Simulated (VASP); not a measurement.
Runs of VASP 6.6.1 on Pb. The structure is that of space group Im-3m (No. 229), or close to it. The cells are those of the table. This isn't the form of Pb at room conditions, which is fcc.

| task | level | spin | cell | k mesh | cutoff (eV) | smearing | gap on the mesh (eV) | pressure (GPa) | moment (μB) |
| --- | --- | --- | --- | --- | --- | --- | --- | --- | --- |
| single point | revPBE+D4 | non-collinear, zero start, SOC | a = 3.429 Å, angles 109.5°, 1 atom | 9 × 9 × 9 | 520 | methfessel-paxton 0.05 eV | - | -0.5 | 0.00 |
| electric field gradients | PBE+D3(BJ) | collinear, zero start | a = 3.429 Å, angles 109.5°, 1 atom | 6 × 6 × 6 | 520 | fermi-dirac 0.1 eV | none | (a) | 0.00 |
| single point | PBEsol+D3(BJ) | off | a = 3.475, b = 3.442, c = 3.399 Å, angles 107.3, 110.8, 111.0°, 1 atom | 7 × 7 × 7 | 520 | gaussian 0.1 eV | none | -4.4 | - |
| relaxation of cell and atoms | BLYP | non-collinear, zero start, SOC | relaxed from a = 3.429 Å, angles 109.5°, 1 atom | 9 × 9 × 9 | 600 | fermi-dirac 0.01 eV | - | 0.0 | 0.00 |
| single point | BLYP | non-collinear, zero start, SOC | a = 3.609 Å, angles 109.5°, 1 atom | 9 × 9 × 9 | 520 | fermi-dirac 0.01 eV | - | 0.0 | 0.00 |

Alike in all rows: potentials or basis VASP PAW PBE potentials, release 64 (Pb_d).

Task: Fill in the values left out.

Result: (a) -1.2.

Caveats: some runs use coarse meshes; the PAW data sets were made with another functional, which shifts forces and pressure a little (at least some runs); three body term missing (at least some runs); spin-orbit coupling is left out, which moves the levels of the heavy elements (at least some runs); the cell stands under tension (at least some runs).

A k mesh can miss the band edges, and rows without SOC leave out spin-orbit coupling on Pb.

A gap of «none» marks levels without a gap at the run's occupations.

Cost: 5 timed runs behind this needed 23 s to 3.4 min of wall time each (median 73 s), on one MPI rank of Intel Xeon Platinum 8259CL (Skylake/Cascade Lake). Among them: PBEsol+D3(BJ) single point, 60 s; revPBE+D4 single point with spin-orbit coupling, 73 s; BLYP single point with spin-orbit coupling, 80 s; BLYP cell relaxation with spin-orbit coupling, 3.4 min. Launch command of the longest: `mpirun -np 1 vasp_ncl > vasp.out`. The times give a sense of scale, and aren't a controlled comparison. The hosts were shared with other jobs.
